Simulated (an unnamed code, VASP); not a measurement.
## Na in VASP and in the unnamed code

```
Na
1.0
    -1.72606    1.72606    1.61379
     1.72606   -1.72606    1.61379
     1.72606    1.72606   -1.61379
Na
1
Direct
  0.00000 0.00000 0.00000
```

Alike in both runs: task single point; functional PBE; k mesh 8 × 8 × 8; occupations gaussian, width 0.1 eV; no spin polarisation.

|  | VASP | unnamed code |
| --- | --- | --- |
| version | VASP 6.6.1 | unnamed code |
| potentials or method | VASP PAW PBE potentials, release 64 (Na_pv) | scalar-relativistic, plane waves, PAW |
| plane-wave cutoff (eV) | 500 | 420 |
| valence electrons in the cell | 7 | 9 |

```tsv
	VASP	unnamed code	unnamed code less VASP
gap on the k mesh at the Fermi level (eV)	none	none	-
pressure (GPa)	17.1	17.3	+0.13
traceless stress, the component that is largest in VASP (GPa)	-0.24	-0.24	+0.001
```

A gap of «none» marks a metal or a gap that the smearing closes. With one functional, cell and mesh, what is left measures potentials, basis and numerics. VASP's potentials hold 7 valence electrons a cell and the unnamed code's 9, so a difference there can come from the potentials and not from the codes.

Cost of the runs:

- unnamed code: 1.3 s of wall time on 1 thread (processor not recorded), started by `dft run input.yaml --threads 1 --pin off --max-ram 1331MiB --backend cpu --events-out ev --progress --plain --runs-dir out`.

Each time is that of a single run on a host shared with other jobs, which can slow it. A time includes anything else that the run computed. The unnamed code was a development build. These times show the scale of the cost.
